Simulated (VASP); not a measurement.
**Si30B (a cell with a defect): single point with PBE**

The system is Si30B (a cell with a defect).

```xyz
31
Lattice="-5.4697 5.4697 5.4697 5.4697 -5.4697 5.4697 5.4697 5.4697 -5.4697" Properties=species:S:1:pos:R:3 pbc="T T T"
Si    1.4008    1.4451   -1.3323
Si    1.4017   -1.3345    1.4463
Si    6.7513    1.3435   -1.4452
Si    6.7516   -1.4470    1.3454
Si   -1.4476    1.2610    1.2631
Si    4.1154    4.0958   -1.2554
Si    4.1161   -1.2573    4.0968
Si    1.3026    6.7586   -1.3912
Si    1.3210    3.7644    1.6781
Si    1.3210    1.6746    3.7673
Si    1.3027   -1.3929    6.7612
Si   -1.3890    6.7973    1.2592
Si   -1.4605    4.1729    4.1746
Si   -1.3881    1.2583    6.7991
Si    4.6489    4.6949    4.6969
Si    2.8140    2.7669   -2.7546
Si    2.7844    0.1675    0.1685
Si    2.8141   -2.7566    2.7690
Si    8.0215   -0.0772   -0.0755
Si   -0.0617    2.7337    0.0260
Si   -0.0610    0.0236    2.7350
Si    5.3604    2.5661    0.0793
Si    5.3603    0.0781    2.5669
Si   -2.7302    2.7297    2.7317
Si    2.6319    5.2959    0.1291
Si    2.6316    0.1260    5.2967
Si    0.0844    8.1647    0.0529
Si   -0.0826    5.3981    2.7195
Si   -0.0820    2.7180    5.3995
Si    0.0841    0.0513    8.1668
B     4.4315    0.9840    0.9846
```

```yaml
Program: VASP 6.6.1
Task: single point
Functional: PBE
Potentials_or_basis: VASP PAW PBE potentials, release 64 (Si, B)
Cutoff: 420 eV
k_mesh: 1 × 1 × 1
Occupations: fermi-dirac, width 0.01 eV
Spin: no spin polarisation
Dipole_correction: no
Charge: -1
Further_INCAR_settings: LREAL = Auto; ALGO = Normal; EDIFF = 1e-06; NBANDS = 82; NELECT = 124.0
```

- Largest force: 0.012 eV/Å

Forces on the atoms (eV/Å):
```
Si   0.000 -0.006 -0.002
Si  -0.002  0.000 -0.004
Si   0.001 -0.002  0.001
Si   0.001  0.003 -0.002
Si  -0.002 -0.001 -0.003
Si  -0.001 -0.001 -0.005
Si  -0.006 -0.004 -0.001
Si   0.002  0.005 -0.001
Si   0.001  0.006 -0.006
Si  -0.003 -0.002 -0.001
Si   0.001 -0.002  0.000
Si  -0.001  0.001  0.004
Si  -0.004 -0.002 -0.004
Si  -0.005  0.002  0.002
Si  -0.006  0.000 -0.001
Si  -0.001  0.003  0.002
Si   0.002 -0.010 -0.007
Si   0.002  0.003  0.002
Si   0.001  0.003  0.004
Si   0.006 -0.004  0.000
Si   0.001 -0.001 -0.002
Si   0.004  0.006 -0.004
Si   0.004 -0.007  0.005
Si  -0.003  0.004  0.006
Si   0.002 -0.005 -0.007
Si   0.006 -0.003  0.004
Si  -0.001  0.000  0.003
Si  -0.001  0.001  0.007
Si  -0.002  0.009  0.004
Si   0.003  0.003  0.001
B   -0.001  0.001  0.005
```

Levels at points of the mesh, in eV from the Fermi level:
```tsv
k point	band 58	band 59	band 60	band 61	band 62	band 63	band 64	band 65	band 66	band 67
(0.00, 0.00, 0.00)	-1.09	-0.67	-0.67	-0.58	-0.24	0.55	0.67	0.74	0.75	0.78
```

Run time: 2 min on 1 thread of Intel Xeon 8481C, on a shared host, peak memory 0.51 GiB.

Caveat: the k points lie up to 0.81 Å⁻¹ apart, too coarse for converged energies, forces and pressures; the cell carries a net charge on a neutralising background, which shifts energy and pressure; the cell is charged against a uniform background, so pressure and absolute levels hang on convention.
